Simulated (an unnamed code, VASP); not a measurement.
**AlCr2C: VASP beside the unnamed code**

```xyz
4
Lattice="3.8792 0.0000 0.0000 -1.9396 3.3595 0.0000 0.0000 0.0000 3.8989" Properties=species:S:1:pos:R:3 pbc="T T T"
Al    0.0000    2.2397    1.9495
Cr    0.0000    0.0000    0.0000
Cr    1.9396    1.1198    0.0000
C     0.0000    0.0000    1.9495
```

Alike in both runs: functional PBE; k mesh 6 × 6 × 6; occupations gaussian, width 0.1 eV; collinear spin.

The unnamed code relaxed the structure, and its values are those at the end. VASP's run is a single point on that final structure, the one shown.

|  | VASP | unnamed code |
| --- | --- | --- |
| version | VASP 6.6.1 | unnamed code |
| potentials or method | VASP PAW PBE potentials, release 64 (Al, Cr_pv, C) | scalar-relativistic, plane waves, PAW |
| plane-wave cutoff (eV) | 520 | 420 |
| valence electrons in the cell | 31 | 35 |

|  | VASP | unnamed code | unnamed code less VASP |
| --- | --- | --- | --- |
| gap on the k mesh at the Fermi level (eV) | none | none | - |
| pressure (GPa) | 0.2 | 0.1 | -0.14 |
| net moment per atom (μB) | 0.48 | 0.48 | -0.001 |
| size of the moment on the site where the two differ most (μB) | 2.54 | 2.23 | -0.308 |

Site moments also hang on the region over which each program counts them. A gap of «none» marks a metal or a gap that the smearing closes. The functional is the same, so the differences come from potentials, cutoffs and numerics. VASP's potentials hold 31 valence electrons a cell and the unnamed code's 35, so a difference there can come from the potentials and not from the codes. The unnamed code's warnings: seeded moment not kept.

Cost of the runs:

- unnamed code: 229 s of wall time on 1 thread of an Intel Xeon at 2.5 GHz (Skylake/Cascade Lake), started by `dft run input.yaml --threads 1 --pin off --max-ram 2560MiB --backend cpu --events-out ev --progress --plain --runs-dir out`.

Each time is that of a single run on a shared host, so it is rough. The unnamed code's time covers its whole relaxation, of 9 steps. The unnamed code was a development build.
